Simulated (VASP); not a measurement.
# Cu (I4/mmm) in VASP: a series of runs, part 2 of 2

VASP 6.6.1. Earlier steps stand in the parts before.

## 3. Single point, PBEsol

Input file INCAR:

```
SYSTEM = Cu
  PREC = Accurate
  ENCUT = 520
  EDIFF = 1E-6
  ISMEAR = 0
  SIGMA = 0.15
  LREAL = .FALSE.
  LASPH = .TRUE.
  NELM = 80
  ALGO = Fast
  ISIF = 2
  LWAVE = .FALSE.
  LCHARG = .TRUE.
  GGA = PS
  LELF = .TRUE.
  LVHAR = .TRUE.
  NBANDS = 12
```

Input file KPOINTS:

```
regular mesh
0
G
  32 32 32
  0 0 0
```

Input file POSCAR:

```
Cu
1.0
    0.0000000000      1.8060956998      1.7338518718
    1.8060956998      0.0000000000      1.7338518718
    1.8060956998      1.8060956998      0.0000000000
Cu
1
Direct
    0.0000000000      0.0000000000      0.0000000000
```

Potentials or basis: VASP PAW PBE potentials, release 64 (Cu).

Run with:

```
cat potpaw_PBE.64/Cu/POTCAR > POTCAR
mpirun -np 1 vasp_std > vasp.out
```

OUTCAR:

```text
SYSTEM = Cu
   PREC = Accurate
   ENCUT = 520
   EDIFF = 1E-6
   ISMEAR = 0
   LREAL = .FALSE.
   LASPH = .TRUE.
   NELM = 80
   ISIF = 2
   GGA = PS

 ion  position               nearest neighbor table
   1  0.000  0.000  0.000-

  LATTYP: Found a body centered tetragonal cell.
 ALAT       =     2.5542050336
 C/A-ratio  =     1.3576450199

  Lattice vectors:

 A1 = (   0.0000000000,  -1.8060956998,  -1.7338518718)
 A2 = (   0.0000000000,   1.8060956998,  -1.7338518718)
 A3 = (   1.8060956998,   0.0000000000,   1.7338518718)

Analysis of symmetry for initial positions (statically):
=====================================================================
 Subroutine PRICEL returns:
 Original cell was already a primitive cell.

 Routine SETGRP: Setting up the symmetry group for a
 body centered tetragonal supercell.

 Subroutine GETGRP returns: Found 16 space group operations
 (whereof 16 operations were pure point group operations)
 out of a pool of 16 trial point group operations.

The static configuration has the point symmetry D_4h.

Analysis of symmetry for dynamics (positions and initial velocities):
=====================================================================
 Subroutine PRICEL returns:
 Original cell was already a primitive cell.

 Routine SETGRP: Setting up the symmetry group for a
 body centered tetragonal supercell.

 Subroutine GETGRP returns: Found 16 space group operations
 (whereof 16 operations were pure point group operations)
 out of a pool of 16 trial point group operations.

The dynamic configuration has the point symmetry D_4h.

 Subroutine INISYM returns: Found 16 space group operations
 (whereof 16 operations are pure point group operations),
 and found     1 'primitive' translations

----------------------------------------------------------------------------------------

                                     Primitive cell

  volume of cell :      11.3116
[... 113 lines left out ...]
   LHFCALC =     F    Hartree Fock is set to
   AEXX    =    0.0000 exact exchange contribution
   IVDW    =     0    specifies the selected vdW correction
   LEPSILON=     F    determine dielectric tensor
   LRPA    =     F    only Hartree local field effects (RPA)
 non-spin polarized calculation
 RMM-DIIS sequential band-by-band and
 Gauss-broadening in eV      SIGMA  =   0.15
  energy-cutoff  :      520.00
  volume of cell :       11.31
 maximum number of plane-waves:       319
   NGX =  9   NGY =  9   NGZ =  9

 number of electron      11.0000005 magnetization

 Free energy of the ion-electron system (eV)
  ---------------------------------------------------
  ext. energy  EPLUGINS =         0.00000000
  ---------------------------------------------------
  free energy    TOTEN  =        -4.30802283 eV

  energy without entropy =       -4.30485633  energy(sigma->0) =       -4.30643958

 E-fermi :   7.9600     XC(G=0): -13.1617

 val. band max:        7.9547606784   @ k =   0.5000   0.2187   0.0937
 cond. band min:       7.9671387401   @ k =   0.5000   0.1250   0.3125
 fundamental gap:      0.0123780617
 Fermi energy:         7.9599851961

 k-point     1 :       0.0000    0.0000    0.0000
  band No.  band energies     occupation
      1      -1.7778      2.00000
      2       4.7176      2.00000
      3       4.7176      2.00000
      4       4.9210      2.00000
      5       5.5633      2.00000
      6       5.7687      2.00000
      7      30.9065      0.00000
      8      33.7667      0.00000
      9      33.7667      0.00000
     10      33.9925      0.00000
     11      36.2809      0.00000
     12      36.4115      0.00000
[... 331 lines left out ...]
 k-point    24 :       0.2187    0.0312    0.0000
  band No.  band energies     occupation
      1      -0.1678      2.00000
      2       4.5296      2.00000
      3       4.8807      2.00000
      4       5.0362      2.00000
      5       5.6729      2.00000
      6       5.6867      2.00000
      7      22.8145      0.00000
      8      30.4504      0.00000
      9      30.4649      0.00000
     10      33.6910      0.00000
     11      37.4546      0.00000
     12      38.0783      0.00000

 [... further k-points ...]

------------------------ aborting loop because EDIFF is reached ----------------------------------------

  FORCE on cell =-STRESS in cart. coord.  units (eV):
  Direction    XX          YY          ZZ          XY          YZ          ZX
  --------------------------------------------------------------------------------------
  -------------------------------------------------------------------------------------
  Total        0.0030390      0.0030390      0.1546395      0.0000000      0.0000000     -0.0000000
  in kB        0.4304426      0.4304426     21.9031938      0.0000000      0.0000000     -0.0000000
  external PRESSURE =       7.5880263 kB  Pullay stress =       0.0000000 kB

 VOLUME and BASIS-vectors are now :
 -----------------------------------------------------------------------------
  energy-cutoff  :      520.00
  volume of cell :       11.31
      direct lattice vectors                 reciprocal lattice vectors
     0.000000000  1.806095700  1.733851872    -0.276840258  0.276840258  0.288375269
     1.806095700  0.000000000  1.733851872     0.276840258 -0.276840258  0.288375269
     1.806095700  1.806095700  0.000000000     0.276840258  0.276840258 -0.288375269

 POSITION                                       TOTAL-FORCE (eV/Angst)
 -----------------------------------------------------------------------------------
      0.00000      0.00000      0.00000         0.000000     -0.000000      0.000000
 -----------------------------------------------------------------------------------
    total drift:                                0.000000      0.000000      0.000000

  FREE ENERGIE OF THE ION-ELECTRON SYSTEM (eV)
  ---------------------------------------------------
  free  energy   TOTEN  =        -4.3080228319 eV

  energy  without entropy=       -4.3048563289  energy(sigma->0) =       -4.30643958
```

stdout:

```text
POSCAR found type information on POSCAR Cu
 POSCAR found :  1 types and       1 ions
 scaLAPACK will be used
 -----------------------------------------------------------------------------
|                                                                             |
|                                                                             |
|     You enforced a specific xc type in the INCAR file but a different       |
|     I HOPE YOU KNOW WHAT YOU ARE DOING!                                     |
|                                                                             |
 -----------------------------------------------------------------------------

 LDA part: xc-table for (Slater+PW92), standard interpolation
 POSCAR, INCAR and KPOINTS ok, starting setup
 FFT: planning ... GRIDC
 FFT: planning ... GRID_SOFT
 FFT: planning ... GRID
 WAVECAR not read
 entering main loop
WARNING in EDDRMM: call to ZHEGV failed, returncode =   6  3     11
WARNING in EDDRMM: call to ZHEGV failed, returncode =   6  3     10
WARNING in EDDRMM: call to ZHEGV failed, returncode =   6  3     10
```

It took 6.8 min on 1 thread of Intel Xeon Platinum 8259CL at 2.50GHz (Skylake/Cascade Lake), shared host; peak memory 0.41 GiB.

Results:

```yaml
Free_energy: -4.3080 eV
Pressure: 0.8 GPa
Band_gap_on_the_k_mesh: zero (an odd number of electrons rules out a gap without spin polarisation)
```

Caveat: the PAW data sets were made with another functional, which shifts forces and pressure a little.

## 4. Single point, PBEsol

Input file INCAR:

```
SYSTEM = Cu
ALGO = Fast
EDIFF = 1E-6
ENCUT = 520
GGA = PS
ISIF = 2
ISMEAR = 0
LASPH = .True.
LCHARG = .False.
LREAL = .False.
LWAVE = .False.
NBANDS = 12
NELM = 100
PREC = Accurate
SIGMA = 0.15
```

Input file KPOINTS:

```
k-points
0
Gamma
  32 32 32
  0 0 0
```

Input file POSCAR:

```
Cu
1.0
    0.0000000000      1.7529441118      1.8405913174
    1.7529441118      0.0000000000      1.8405913174
    1.7529441118      1.7529441118      0.0000000000
Cu
1
Direct
    0.0000000000      0.0000000000      0.0000000000
```

Run with:

```
cat potpaw_PBE.64/Cu/POTCAR > POTCAR
mpirun -np 1 vasp_std > vasp.out
```

Wall time 5.4 min (1 thread of Intel Xeon Platinum 8259CL at 2.50GHz (Skylake/Cascade Lake), shared host); peak memory 0.41 GiB.

Results (log left out):

```
Free energy            : -4.3061 eV
Pressure               : 0.8 GPa
Band gap on the k mesh : zero (an odd number of electrons rules out a gap without spin polarisation)
```

Stress tensor (GPa, compression positive):
```
 2.07  0.00  0.00
 0.00  2.07  0.00
 0.00  0.00 -1.73
```

Levels at points of the mesh, in eV from the Fermi level:
| k point | band 3 | band 4 | band 5 | band 6 | band 7 | band 8 | band 9 | band 10 |
| --- | --- | --- | --- | --- | --- | --- | --- | --- |
| (0.00, 0.00, 0.00) | -3.09 | -3.09 | -2.43 | -2.17 | 22.96 | 25.72 | 25.96 | 25.96 |
| (0.50, 0.00, 0.00) | -3.09 | -1.73 | -1.64 | -1.18 | 3.95 | 20.62 | 22.68 | 23.52 |
| (0.50, 0.50, 0.00) | -1.69 | -1.55 | -1.55 | 0.72 | 6.53 | 14.16 | 14.16 | 18.65 |
| (0.50, 0.00, 0.50) | -1.71 | -1.62 | -1.44 | 1.77 | 7.83 | 12.94 | 13.03 | 17.68 |

Caveat: the PAW data sets were made with another functional, which shifts forces and pressure a little.

## 5. The runs side by side

| cell | further INCAR settings | gap on the mesh (eV) | pressure (GPa) |
| --- | --- | --- | --- |
| a = 2.566, b = 2.566, c = 2.441 Å, angles 61.6, 61.6, 56.8°, 1 atom | ALGO = Fast; EDIFF = 1e-07; NBANDS = 12 | none | 1.2 |
| a = 2.504, b = 2.504, c = 2.554 Å, angles 59.3, 59.3, 61.3°, 1 atom | ALGO = Fast; EDIFF = 1e-06; NBANDS = 12 | none | 0.8 |
| a = 2.542, b = 2.542, c = 2.479 Å, angles 60.8, 60.8, 58.4°, 1 atom | ALGO = Fast; EDIFF = 1e-06; NBANDS = 12 | none | 0.8 |

Alike in all rows: task single point; level PBEsol; potentials or basis VASP PAW PBE potentials, release 64 (Cu); no spin polarisation; k mesh 32 × 32 × 32; cutoff (eV) 520; smearing gaussian 0.15 eV.

Caveats: the PAW data sets were made with another functional, which shifts forces and pressure a little; the stress differs along the axes, from -4 to 4 GPa (at least some runs).

Total energies depend on the potentials used, so only differences within one code and one set of settings carry meaning.
